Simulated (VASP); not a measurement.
# AlBOs3 (Pm-3m) in VASP: single point with PBE

Aim: the single point of AlBOs3 with PBE.

Everything below comes from runs of VASP 6.6.1. Logs are shortened: lines on timing, memory, paths and dates and some standing lists are left out, and cuts for length are marked.

## 1. The cell of the first run

Symmetry: Pm-3m, No. 221, cubic system. Conventional cell: a = 4.077 Å, b = 4.077 Å, c = 4.077 Å, α = 90.00°, β = 90.00°, γ = 90.00°. Al (site symmetry m-3m) has 12 Os at 2.88 Å and 8 B at 3.53 Å within 3.8 Å. B (site symmetry m-3m) has 6 Os at 2.04 Å within 2.7 Å. Os (site symmetry 4/mmm) has 2 B at 2.04 Å within 2.7 Å.

## 2. Single point, PBE

Input file INCAR:

```
SYSTEM = AlBOs3
PREC = Accurate ; ENCUT = 600
EDIFF = 1E-6 ; ISMEAR = 1
SIGMA = 0.05 ; LREAL = .FALSE.
LASPH = .TRUE. ; NELM = 120
ALGO = Normal ; ISIF = 2
LWAVE = .FALSE. ; LCHARG = .FALSE.
GGA = PE ; NBANDS = 23
GGA_COMPAT = .FALSE.
```

Input file KPOINTS:

```
regular mesh
0
G
  6 6 6
  0 0 0
```

Input file POSCAR:

```
AlBOs3
1.0
    4.0767619012      0.0000000000      0.0000000000
    0.0000000000      4.0767619012      0.0000000000
    0.0000000000      0.0000000000      4.0767619012
Al B Os
1 1 3
Direct
    0.0000000000      0.0000000000      0.0000000000
    0.5000000000      0.5000000000      0.5000000000
    0.5000000000      0.5000000000      0.0000000000
    0.0000000000      0.5000000000      0.5000000000
    0.5000000000      0.0000000000      0.5000000000
```

Potentials or basis: VASP PAW PBE potentials, release 64 (Al, B, Os).

On the command line:

```sh
> cat potpaw_PBE.64/Al/POTCAR potpaw_PBE.64/B/POTCAR potpaw_PBE.64/Os/POTCAR > POTCAR
> mpirun -np 1 vasp_std > vasp.out
```

OUTCAR:

```text
SYSTEM = AlBOs3
   PREC = Accurate
   ENCUT = 600
   EDIFF = 1E-6
   ISMEAR = 1
   LREAL = .FALSE.
   LASPH = .TRUE.
   NELM = 120
   ISIF = 2
   GGA = PE

 ion  position               nearest neighbor table
   1  0.000  0.000  0.000-   3 2.88   4 2.88   5 2.88   4 2.88   5 2.88   3 2.88   4 2.88   4 2.88
                             3 2.88   5 2.88   5 2.88   3 2.88
   2  0.500  0.500  0.500-   3 2.04   4 2.04   5 2.04   3 2.04   5 2.04   4 2.04
   3  0.500  0.500  0.000-   2 2.04   2 2.04   4 2.88   5 2.88   1 2.88   4 2.88   5 2.88   1 2.88
                             5 2.88   5 2.88   1 2.88   4 2.88   4 2.88   1 2.88
   4  0.000  0.500  0.500-   2 2.04   2 2.04   3 2.88   5 2.88   1 2.88   3 2.88   1 2.88   5 2.88
                             1 2.88   1 2.88   3 2.88   5 2.88   3 2.88   5 2.88
   5  0.500  0.000  0.500-   2 2.04   2 2.04   3 2.88   4 2.88   1 2.88   3 2.88   1 2.88   3 2.88
                             4 2.88   3 2.88   1 2.88   4 2.88   1 2.88   4 2.88

  LATTYP: Found a simple cubic cell.
 ALAT       =     4.0767619012

  Lattice vectors:

 A1 = (   4.0767619012,   0.0000000000,   0.0000000000)
 A2 = (   0.0000000000,   4.0767619012,   0.0000000000)
 A3 = (   0.0000000000,   0.0000000000,   4.0767619012)

Analysis of symmetry for initial positions (statically):
=====================================================================
 Subroutine PRICEL returns:
 Original cell was already a primitive cell.

 Routine SETGRP: Setting up the symmetry group for a
 simple cubic supercell.

 Subroutine GETGRP returns: Found 48 space group operations
 (whereof 48 operations were pure point group operations)
 out of a pool of 48 trial point group operations.

The static configuration has the point symmetry O_h .

Analysis of symmetry for dynamics (positions and initial velocities):
=====================================================================
 Subroutine PRICEL returns:
 Original cell was already a primitive cell.

 Routine SETGRP: Setting up the symmetry group for a
 simple cubic supercell.

 Subroutine GETGRP returns: Found 48 space group operations
 (whereof 48 operations were pure point group operations)
 out of a pool of 48 trial point group operations.

The dynamic configuration has the point symmetry O_h .

 Subroutine INISYM returns: Found 48 space group operations
 (whereof 48 operations are pure point group operations),
 and found     1 'primitive' translations

----------------------------------------------------------------------------------------

                                     Primitive cell

  volume of cell :      67.7557

  direct lattice vectors                    reciprocal lattice vectors
     4.076761901  0.000000000  0.000000000     0.245292716  0.000000000  0.000000000
     0.000000000  4.076761901  0.000000000     0.000000000  0.245292716  0.000000000
     0.000000000  0.000000000  4.076761901     0.000000000  0.000000000  0.245292716

  length of vectors
     4.076761901  4.076761901  4.076761901     0.245292716  0.245292716  0.245292716

  position of ions in fractional coordinates (direct lattice)
     0.000000000  0.000000000  0.000000000
     0.500000000  0.500000000  0.500000000
     0.500000000  0.500000000  0.000000000
     0.000000000  0.500000000  0.500000000
     0.500000000  0.000000000  0.500000000

  ion indices of the primitive-cell ions
   primitive index   ion index
                 1           1
                 2           2
                 3           3
                 4           4
                 5           5

----------------------------------------------------------------------------------------

 KPOINTS: regular mesh

Automatic generation of k-mesh.
 Grid dimensions read from file:
 generate k-points for:    6    6    6

 Generating k-lattice:

  Cartesian coordinates                     Fractional coordinates (reciprocal lattice)
     0.040882119  0.000000000  0.000000000     0.166666667  0.000000000  0.000000000
     0.000000000  0.040882119  0.000000000     0.000000000  0.166666667  0.000000000
     0.000000000  0.000000000  0.040882119     0.000000000  0.000000000  0.166666667

  Length of vectors
     0.040882119  0.040882119  0.040882119

  Shift w.r.t. Gamma in fractional coordinates (k-lattice)
     0.000000000  0.000000000  0.000000000

 Subroutine IBZKPT returns following result:
 ===========================================

 Found     20 irreducible k-points:

 Following reciprocal coordinates:
            Coordinates               Weight
  0.000000  0.000000  0.000000      1.000000
  0.166667  0.000000  0.000000      6.000000
  0.333333  0.000000  0.000000      6.000000
  0.500000  0.000000  0.000000      3.000000
  0.166667  0.166667  0.000000     12.000000
  0.333333  0.166667  0.000000     24.000000
[... 12 lines left out ...]
  0.500000  0.500000  0.333333      6.000000
  0.500000  0.500000  0.500000      1.000000
   k-points           NKPTS =     20   k-points in BZ     NKDIM =     20   number of bands    NBANDS=     23
   number of dos      NEDOS =    301   number of ions     NIONS =      5
   total plane-waves  NPLWV =  46656
   dimension x,y,z NGX =    36 NGY =   36 NGZ =   36
   dimension x,y,z NGXF=    72 NGYF=   72 NGZF=   72
   ions per type =               1   1   3
   NGX,Y,Z   is equivalent  to a cutoff of  14.68, 14.68, 14.68 a.u.
   NGXF,Y,Z  is equivalent  to a cutoff of  29.36, 29.36, 29.36 a.u.
 SYSTEM =  AlBOs3
   PREC   = accura    normal or accurate (medium, high low for compatibility)
   ISTART =      0    job   : 0-new  1-cont  2-samecut
   ICHARG =      2    charge: 1-file 2-atom 10-const
   ISPIN  =      1    spin polarized calculation?
   LNONCOLLINEAR =      F non collinear calculations
   LSORBIT =      F    spin-orbit coupling
   LASPH  =      T    aspherical Exc in radial PAW
   ENCUT  =  600.0 eV  44.10 Ry    6.64 a.u.   8.14  8.14  8.14*2*pi/ulx,y,z
   NELM   =    120;   NELMIN=  2; NELMDL= -5     # of ELM steps
   EDIFF  = 0.1E-05   stopping-criterion for ELM
   LREAL  =      F    real-space projection
   EDIFFG = 0.1E-04   stopping-criterion for IOM
   NSW    =      0    number of steps for IOM
   IBRION =     -1    ionic relax: 0-MD 1-quasi-New 2-CG
   NFREE  =      0    steps in history (QN), initial steepest desc. (CG)
   ISIF   =      2    stress and relaxation
   ISYM   =      2    0-nonsym 1-usesym 2-fastsym
   POTIM  = 0.5000    time-step for ionic-motion
   TEBEG  =    0.0;   TEEND  =   0.0 temperature during run
   PSTRESS=    0.0 pullay stress
   NELECT =      30.0000    total number of electrons
   NUPDOWN=      -1.0000    fix difference up-down
   EMIN   =  10.00;   EMAX   =-10.00  energy-range for DOS
   EFERMI =   0.00;   METHOD = LEGACY
   ISMEAR =     1;   SIGMA  =   0.05  broadening in eV -4-tet -1-fermi 0-gaus
   EFERMI_NEDOS =   21; number of points for ismear=-14 and -15
   IALGO  =     38    algorithm
   IMIX   =      4    mixing-type and parameters
     AMIX     =   0.40;   BMIX     =  1.00
     AMIX_MAG =   1.60;   BMIX_MAG =  1.00
  volume/ion in A,a.u.               =      13.55        91.45
  Fermi-wavevector in a.u.,A,eV,Ry     =   1.247766  2.357936 21.183191  1.556921
  Thomas-Fermi vector in A             =   2.381883
   LORBIT       =      0    0 simple, 1 ext, 2 COOP (PROOUT), +10 PAW based schemes
   GGA     = PE    functional components
   LHFCALC =     F    Hartree Fock is set to
   AEXX    =    0.0000 exact exchange contribution
   IVDW    =     0    specifies the selected vdW correction
   LEPSILON=     F    determine dielectric tensor
   LRPA    =     F    only Hartree local field effects (RPA)
 non-spin polarized calculation
 Methfessel and Paxton  Order N= 1 SIGMA  =   0.05
  energy-cutoff  :      600.00
  volume of cell :       67.76
 maximum number of plane-waves:      2301
 NGX is ok and might be reduce to    36

 number of electron      30.0000002 magnetization

 Free energy of the ion-electron system (eV)
  ---------------------------------------------------
  ext. energy  EPLUGINS =         0.00000000
  ---------------------------------------------------
  free energy    TOTEN  =       -43.26405672 eV

  energy without entropy =      -43.26188776  energy(sigma->0) =      -43.26333373

 E-fermi :   7.8251     XC(G=0): -12.6350

 val. band max:        7.7951948247   @ k =   0.5000   0.5000   0.5000
 cond. band min:       7.8254824556   @ k =   0.3333   0.1667   0.1667
 fundamental gap:      0.0302876309
 Fermi energy:         7.8250616757

 k-point     1 :       0.0000    0.0000    0.0000
  band No.  band energies     occupation
      1      -4.3949      2.00000
      2      -0.4975      2.00000
      3       2.9026      2.00000
      4       2.9026      2.00000
      5       2.9026      2.00000
      6       3.3424      2.00000
[... 15 lines left out ...]
     22      10.8824      0.00000
     23      13.2768      0.00000

 k-point     2 :       0.1667    0.0000    0.0000
  band No.  band energies     occupation
      1      -4.1150      2.00000
      2      -0.2624      2.00000
      3       2.9939      2.00000
      4       3.0063      2.00000
      5       3.0063      2.00000
      6       3.0930      2.00000
[... 15 lines left out ...]
     22      11.3863      0.00000
     23      14.2281      0.00000

 k-point     3 :       0.3333    0.0000    0.0000
  band No.  band energies     occupation
      1      -3.3847      2.00000
      2       0.2659      2.00000
      3       2.0881      2.00000
      4       3.2020      2.00000
      5       3.3229      2.00000
      6       3.3229      2.00000
[... 15 lines left out ...]
     22      12.5458      0.00000
     23      14.7934      0.00000
[... 391 lines left out ...]
 k-point    19 :       0.5000    0.5000    0.3333
  band No.  band energies     occupation
      1      -0.4600      2.00000
      2      -0.0660      2.00000
      3      -0.0660      2.00000
      4       1.1828      2.00000
      5       1.9107      2.00000
      6       4.6690      2.00000
[... 15 lines left out ...]
     22      12.4958      0.00000
     23      12.4958      0.00000

 k-point    20 :       0.5000    0.5000    0.5000
  band No.  band energies     occupation
      1      -0.1971      2.00000
      2      -0.1971      2.00000
      3      -0.1971      2.00000
      4       1.0077      2.00000
      5       1.6210      2.00000
      6       5.4008      2.00000
[... 15 lines left out ...]
     22      12.1828      0.00000
     23      12.1828      0.00000

------------------------ aborting loop because EDIFF is reached ----------------------------------------

  FORCE on cell =-STRESS in cart. coord.  units (eV):
  Direction    XX          YY          ZZ          XY          YZ          ZX
  --------------------------------------------------------------------------------------
  -------------------------------------------------------------------------------------
  Total        0.4079076      0.4079076      0.4079076      0.0000000      0.0000000      0.0000000
  in kB        9.6455345      9.6455345      9.6455345      0.0000000      0.0000000      0.0000000
  external PRESSURE =       9.6455345 kB  Pullay stress =       0.0000000 kB

 VOLUME and BASIS-vectors are now :
 -----------------------------------------------------------------------------
  energy-cutoff  :      600.00
  volume of cell :       67.76
      direct lattice vectors                 reciprocal lattice vectors
     4.076761901  0.000000000  0.000000000     0.245292716  0.000000000  0.000000000
     0.000000000  4.076761901  0.000000000     0.000000000  0.245292716  0.000000000
     0.000000000  0.000000000  4.076761901     0.000000000  0.000000000  0.245292716

 POSITION                                       TOTAL-FORCE (eV/Angst)
 -----------------------------------------------------------------------------------
      0.00000      0.00000      0.00000         0.000000      0.000000      0.000000
      2.03838      2.03838      2.03838         0.000000      0.000000      0.000000
      2.03838      2.03838      0.00000         0.000000      0.000000      0.000000
      0.00000      2.03838      2.03838         0.000000      0.000000      0.000000
      2.03838      0.00000      2.03838         0.000000      0.000000      0.000000
 -----------------------------------------------------------------------------------
    total drift:                                0.000000      0.000000      0.000000

  FREE ENERGIE OF THE ION-ELECTRON SYSTEM (eV)
  ---------------------------------------------------
  free  energy   TOTEN  =       -43.2640567175 eV

  energy  without entropy=      -43.2618877644  energy(sigma->0) =      -43.26333373
```

It took 27 s on 1 thread of Intel Xeon (Emerald Rapids), shared host; peak memory 0.22 GiB.

Results:

| Item | Value |
| --- | --- |
| Free energy | -43.2641 eV |
| Pressure | 1.0 GPa |
| Band gap on the k mesh | zero (bands 15 and 16 overlap by 0.26 eV) |

Levels at points of the mesh, in eV from the Fermi level:
```
           k point  band 12  band 13  band 14  band 15  band 16  band 17  band 18  band 19
(0.00, 0.00, 0.00)    -0.83    -0.83    -0.16    -0.16     2.01     2.28     2.28     2.28
(0.50, 0.00, 0.00)    -1.62    -0.76    -0.76    -0.45     0.14     2.28     3.23     3.47
(0.50, 0.50, 0.00)    -2.12    -1.47    -0.88    -0.29     0.23     0.35     2.64     2.64
(0.50, 0.50, 0.50)    -1.79    -1.79    -1.79    -0.03    -0.03     1.86     1.86     1.86
```

Caveat: spin-orbit coupling is left out, which moves the levels of the heavy elements.

The gap in the log of VASP goes by the Fermi energy; the results here count the filled bands.